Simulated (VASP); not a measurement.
Here is a VASP 6.6.1 calculation.

Contents of INCAR:

```
PREC     = Accurate       # precision mode
ENCUT    = 500            # plane-wave cutoff, eV
EDIFF    = 1E-6           # SCF threshold, eV
ISMEAR   = -1             # smearing method
SIGMA    = 0.05           # smearing width, eV
LREAL    = F              # projectors in reciprocal space
LASPH    = T              # aspherical terms in the spheres
NELM     = 120            # most SCF steps
ALGO     = Normal         # electronic algorithm
ISIF     = 2              # what is computed and relaxed
LWAVE    = F              # write WAVECAR
LCHARG   = T              # write CHGCAR
GGA      = PS             # functional
LELF     = T              # ELF
LVHAR    = T            
NBANDS   = 20             # bands
GGA_COMPAT= F
```

Contents of KPOINTS:

```
Automatic mesh
0
Gamma
  9 9 5
```

Contents of POSCAR:

```
AgRh
1.0
    2.7775881998      0.0138879410      0.0000000000
   -1.3767667902      2.3985179718      0.0000000000
    0.0000000000      0.0000000000      4.8086020000
Ag Rh
1 1
Direct
    0.0000000000      0.0000000000      0.5000000000
    0.6666666667      0.3333333333      0.0000000000
```

Potentials or basis: VASP PAW PBE potentials, release 64 (Ag, Rh_pv).

The run is started by

```sh
$ cat potpaw_PBE.64/Ag/POTCAR potpaw_PBE.64/Rh_pv/POTCAR > POTCAR
$ mpirun -np 1 vasp_std > vasp.out
```

**Question.** Predict the band gap on the k mesh.

**Answer.** Zero (bands 13 and 14 overlap by 1.08 eV).

**Question.** What does it give for the pressure?

**Answer.** -10.6 GPa.

**Question.** Estimate the largest force.

**Answer.** 0.009 eV/Å.

Forces on the atoms (eV/Å):
```
Ag   0.009  0.000  0.000
Rh  -0.009  0.000  0.000
```

Caveat: the cell stands under tension; the PAW data sets were made with another functional, which shifts forces and pressure a little.

Timing: the PBEsol single point behind this (2 atoms in its input) took 98 s (wall time) on one MPI rank of Intel Xeon 8481C. The host was shared with other jobs, which can slow a run.
